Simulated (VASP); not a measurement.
Set up this calculation in VASP 6.6.1, as the native input.

| Property | Result |
| --- | --- |
| Task | single point |
| Functional | PBEsol |
| Potentials or basis | VASP PAW PBE potentials, release 64 (Gd) |
| Cutoff | 520 eV |
| k mesh | 8 × 8 × 5 |
| Occupations | fermi-dirac, width 0.1 eV |
| Spin | collinear spin, ferromagnetic start |
| Starting moments | [7.0, 7.0] μB |
| Dipole correction | no |
| Further INCAR settings | ALGO = Normal; EDIFF = 1e-06; NBANDS = 29 |

The structure of Gd lies in POSCAR:

```
Gd
1.0
    3.5743105531      0.0000000000      0.0000000000
   -1.7871552766      3.0954437400      0.0000000000
    0.0000000000      0.0000000000      5.6844907053
Gd
2
Direct
    0.3333333333      0.6666666667      0.2500000000
    0.6666666667      0.3333333333      0.7500000000
```

The input as run:

INCAR

```
SYSTEM = Gd
PREC = Accurate ; ENCUT = 520
EDIFF = 1E-6 ; ISMEAR = -1
SIGMA = 0.1 ; LREAL = .FALSE.
LASPH = .TRUE. ; NELM = 150
ALGO = Normal ; ISIF = 2
LWAVE = .FALSE. ; LCHARG = .FALSE.
ISPIN = 2 ; MAGMOM = 7 7
LORBIT = 11 ; LMAXMIX = 6
GGA = PS ; NBANDS = 29
```

KPOINTS

```
Automatic mesh
0
G
  8 8 5
  0 0 0
```

Potentials or basis: VASP PAW PBE potentials, release 64 (Gd).

The run is started by

```sh
$ cat potpaw_PBE.64/Gd/POTCAR > POTCAR
$ mpirun -np 1 vasp_std > vasp.out
```

It gave:

* Pressure: 0.0 GPa
* Net moment: 15.06 μB per cell
* Site moments: Gd +6.96 μB
* Valence electrons inside the program's atomic spheres: Gd 15.21

Caveat: the PAW data sets were made with another functional, which shifts forces and pressure a little.

Run time: 2.5 min on 1 thread of Intel(R) Xeon(R) Platinum 8488C (Sapphire Rapids), on a shared host, peak memory 0.26 GiB.
